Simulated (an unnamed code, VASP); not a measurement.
One calculation of SnPt3, two programs

```
CELL_PARAMETERS angstrom
4.06060 0.00000 0.00000
0.00000 4.06060 0.00000
0.00000 0.00000 4.06060
ATOMIC_POSITIONS crystal
Sn 0.00000 0.00000 0.00000
Pt 0.00000 0.50000 0.50000
Pt 0.50000 0.00000 0.50000
Pt 0.50000 0.50000 0.00000
```

Alike in both runs: task relaxation of cell and atoms; functional LDA; k mesh 10 × 10 × 10; occupations gaussian, width 0.1 eV; no spin polarisation.

|  | VASP | unnamed code |
| --- | --- | --- |
| version | VASP 6.6.1 | unnamed code |
| potentials or method | VASP PAW LDA potentials, release 64 (Sn_d, Pt_sv_GW) | scalar-relativistic, plane waves, PAW |
| plane-wave cutoff (eV) | 570 | 420 |
| valence electrons in the cell | 68 | 68 |

```csv
,VASP,unnamed code,unnamed code less VASP
"gap on the k mesh at the Fermi level, each at its own relaxed structure (eV)",none,none,-
relaxed volume (Å³/atom),15.76,15.76,-0.003
relaxed length of the cell vector where the two differ most in proportion (Å),3.980,3.980,-0.0003
```

LDA's correlation is that of Perdew and Zunger in VASP and of Perdew and Wang (1992) in the unnamed code. A gap of «none» marks a metal or a gap that the smearing closes.

Neither program's run includes spin-orbit coupling.

Run times:

- unnamed code: 27 s of wall time on 1 thread (processor not recorded), started by `dft run input.yaml --threads 1 --pin off --max-ram 2560MiB --backend cpu --events-out ev --progress --plain --runs-dir out`.

Each run was timed once on a host shared with other jobs, which can slow it. The unnamed code's time covers its whole relaxation, of 6 steps. The unnamed code was a development build.
